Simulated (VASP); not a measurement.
Here is a VASP 6.6.1 calculation.

INCAR

```
ALGO     = Normal         # electronic algorithm
EDIFF    = 1E-7           # SCF threshold, eV
ENCUT    = 520            # plane-wave cutoff, eV
GGA      = RE             # functional
ISIF     = 2              # what is computed and relaxed
ISMEAR   = -1             # smearing method
LASPH    = T              # aspherical terms in the spheres
LCHARG   = F              # write CHGCAR
LREAL    = F              # projectors in reciprocal space
LWAVE    = F              # write WAVECAR
NBANDS   = 20             # bands
NELM     = 80             # most SCF steps
PREC     = Accurate       # precision mode
SIGMA    = 0.1            # smearing width, eV
```

File KPOINTS:

```
k-points
0
Gamma
  16 16 9
```

File POSCAR:

```
Mn
1.0
   -1.3213579542      1.6075342597      1.1786262675
    1.6075342597     -1.3213579542      1.1786262675
    2.6935794958      2.6935794958     -0.6544938399
Mn
2
Direct
    0.0416895037      0.9583104963      0.0000000000
    0.7083104963      0.2916895037      0.5000000000
```

Potentials or basis: VASP PAW PBE potentials, release 64 (Mn_pv).

Run with:

```sh
$ cat potpaw_PBE.64/Mn_pv/POTCAR > POTCAR
$ mpirun -np 1 vasp_std > vasp.out
```

(1) What does it give for the pressure?

(2) Predict the band gap on the k mesh.

Results:

(1) 45.3 GPa.

(2) zero (bands 13 and 14 overlap by 2.31 eV).

Caveat: the cell stands under pressure; the PAW data sets were made with another functional, which shifts forces and pressure a little; the run has no spin polarisation.

The revPBE single point behind this (2 atoms in its input) took 4.9 min of wall time on one MPI rank of Intel Xeon 8259CL. The host was shared with other jobs, which can slow a run.
